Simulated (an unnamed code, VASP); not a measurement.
One calculation of Te3W, two programs

```
CELL_PARAMETERS angstrom
-2.34477 2.34477 5.23768
2.34477 -2.34477 5.23768
2.34477 2.34477 -5.23768
ATOMIC_POSITIONS crystal
Te 0.50000 0.50000 0.00000
Te 0.25000 0.75000 0.50000
Te 0.75000 0.25000 0.50000
W 0.00000 0.00000 0.00000
```

Alike in both runs: task relaxation of cell and atoms; functional PBE; k mesh 6 × 6 × 6; occupations gaussian, width 0.1 eV; no spin polarisation.

|  | VASP | unnamed code |
| --- | --- | --- |
| version | VASP 6.6.1 | unnamed code |
| potentials or method | VASP PAW PBE potentials, release 64 (Te, W_sv) | scalar-relativistic, plane waves, PAW |
| plane-wave cutoff (eV) | 500 | 420 |
| valence electrons in the cell | 32 | 62 |

VASP gave:

| Property | Result |
| --- | --- |
| gap on the k mesh at the Fermi level, each at its own relaxed structure (eV) | none |
| relaxed volume (Å³/atom) | 22.90 |
| relaxed length of the cell vector where the two differ most in proportion (Å) | 5.061 |

Estimate the unnamed code's values.

gap on the k mesh at the Fermi level, each at its own relaxed structure (eV): none; relaxed volume (Å³/atom): 22.94; relaxed length of the cell vector where the two differ most in proportion (Å): 5.064.

A gap of «none» marks a metal or a gap that the smearing closes. VASP's potentials hold 32 valence electrons a cell and the unnamed code's 62, so a difference there can come from the potentials and not from the codes.

Spin-orbit coupling is off throughout. Noted on VASP's run: the volume moved by over 15 %.

How long it took:

- unnamed code: 72 s of wall time on 1 thread of an Arm Neoverse V2, started by `dft run input.yaml --threads 1 --pin off --max-ram 2560MiB --backend cpu --events-out ev --progress --plain --runs-dir out`.

Each time is that of a single run on a host shared with other jobs, which can slow it. The unnamed code's time covers its whole relaxation, of 11 steps. The unnamed code was a development build. These times show the scale of the cost.
